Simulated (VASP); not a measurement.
**GaHgP2: single point with PBE**

Crystal: GaHgP2.

```xyz
4
Lattice="3.7388 0.0000 0.0000 -1.8694 3.2379 0.0000 0.0000 0.0000 5.7951" Properties=species:S:1:pos:R:3 pbc="T T T"
Ga    0.0000    0.0000    0.0000
Hg    0.0000    0.0000    2.8975
P     0.0000    2.1586    1.4488
P     1.8694    1.0793    4.3463
```

```yaml
Program: VASP 6.6.1
Task: single point
Functional: PBE
Potentials_or_basis: VASP PAW PBE potentials, release 64 (Ga_d, Hg, P)
Cutoff: 500 eV
k_mesh: 6 × 6 × 4
Occupations: gaussian, width 0.1 eV
Spin: no spin polarisation
Dipole_correction: no
Further_INCAR_settings: ALGO = Normal; EDIFF = 1e-06; NBANDS = 26
```

| Property | Result |
| --- | --- |
| Pressure | 12.6 GPa |
| Largest force | 1.339 eV/Å |
| Band gap on the k mesh | zero (an odd number of electrons rules out a gap without spin polarisation) |

Forces on the atoms (eV/Å):
```
Ga   0.000  0.000  0.000
Hg   0.000  0.000  0.000
P    0.000  0.000 -1.339
P    0.000  0.000  1.339
```

Stress tensor (GPa, compression positive):
```
 9.70  0.00  0.00
 0.00  9.70  0.00
 0.00  0.00 18.45
```

Levels at points of the mesh, in eV from the Fermi level:
| k point | band 15 | band 16 | band 17 | band 18 | band 19 | band 20 |
| --- | --- | --- | --- | --- | --- | --- |
| (0.00, 0.00, 0.00) | -0.79 | 0.14 | 0.60 | 0.60 | 0.92 | 2.43 |
| (0.50, 0.00, 0.00) | -4.09 | -3.22 | -3.02 | 0.93 | 1.76 | 2.71 |
| (0.00, 0.00, 0.50) | -0.45 | -0.45 | 0.47 | 0.47 | 2.42 | 3.24 |
| (0.50, 0.00, 0.50) | -1.82 | -1.68 | -1.33 | -0.47 | 0.45 | 1.52 |

Wall time 70 s on 1 thread of Intel Xeon 8481C, with other jobs on the host, peak memory 0.2 GiB.

Caveat: the stress differs along the axes, from 10 to 18 GPa; spin-orbit coupling is left out, which moves the levels of the heavy elements; an odd number of electrons without spin polarisation forces a metal; a magnetic or distorted state may lie lower.
